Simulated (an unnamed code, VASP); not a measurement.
**Two plane-wave programs on PF2**

```
P F
1.0
     3.78510    0.00000    0.00000
     0.00000    3.78510    0.00000
     0.00000    0.00000    6.24601
P F
2 4
Direct
  0.00000 0.00000 0.25000
  0.00000 0.00000 0.75000
  0.29244 0.00000 0.00000
  0.70756 0.00000 0.00000
  0.00000 0.29244 0.50000
  0.00000 0.70756 0.50000
```

Alike in both runs: task relaxation of cell and atoms; functional PBE; dispersion D3(BJ); k mesh 4 × 4 × 4; occupations gaussian, width 0.1 eV; no spin polarisation.

```csv
,VASP,unnamed code
version,VASP 6.6.1,unnamed code
potentials or method,"VASP PAW PBE potentials, release 64 (P, F), cutoff 600 eV","scalar-relativistic, plane waves, PAW"
valence electrons in the cell,38,38
```

The unnamed code gave:

| Property | Result |
| --- | --- |
| gap on the k mesh at the Fermi level, each at its own relaxed structure (eV) | none |
| relaxed volume (Å³/atom) | 28.42 |
| relaxed length of the cell vector where the two differ most in proportion (Å) | 5.110 |

Problem. Estimate VASP's values.

Solution. gap on the k mesh at the Fermi level, each at its own relaxed structure (eV): none; relaxed volume (Å³/atom): 23.10; relaxed length of the cell vector where the two differ most in proportion (Å): 4.595.

A gap of «none» marks a metal or a gap that the smearing closes. One of these differences is far larger than is usual between the two programs; its cause wasn't traced.

The k mesh is coarse, so the values compare programs but aren't converged. Noted on VASP's run: the volume moved by over 15 %.

Cost of the runs:

- unnamed code: 87 s of wall time on 1 thread of an Intel Xeon at 2.7 GHz, started by `dft run input.yaml --threads 1 --pin off --max-ram 2560MiB --backend cpu --events-out ev --progress --plain --runs-dir out`.

Each time is that of a single run on a host shared with other jobs, which can slow it. The unnamed code's time covers its whole relaxation, of 19 steps. The unnamed code was a development build.
